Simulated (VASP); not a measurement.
A run of VASP 6.6.1 is set up as follows.

The input INCAR:

```
SYSTEM = Ni
  PREC = Accurate
  ENCUT = 520
  EDIFF = 1E-7
  ISMEAR = -1
  SIGMA = 0.1
  LREAL = .False.
  LASPH = .True.
  NELM = 60
  ALGO = Normal
  ISIF = 2
  LWAVE = .False.
  LCHARG = .False.
  GGA = RP
  NBANDS = 11
```

Contents of KPOINTS:

```
Automatic mesh
0
Gamma
  25 25 25
  0 0 0
```

The input POSCAR:

```
Ni
1.0
    0.0000000000      1.8423940035      1.8423940035
    1.8423940035      0.0000000000      1.8423940035
    1.8423940035      1.8423940035      0.0000000000
Ni
1
Direct
    0.0000000000      0.0000000000      0.0000000000
```

Potentials or basis: VASP PAW PBE potentials, release 64 (Ni).

Launch:

```sh
$ cat potpaw_PBE.64/Ni/POTCAR > POTCAR
$ mpirun -np 1 vasp_std > vasp.out
```

(1) Predict the band gap on the k mesh.

(2) Estimate the pressure.

## Answers

(1) zero (band 5 reaches 7.62 eV, above the bottom of band 6 at 6.84 eV).

(2) -15.1 GPa.

Caveat: the PAW data sets were made with another functional, which shifts forces and pressure a little; the run has no spin polarisation.

Timing: the RPBE single point behind this took 21 s of wall time on one MPI rank of Intel Xeon 6975P-C (Granite Rapids). The host was shared with other jobs, which can slow a run.
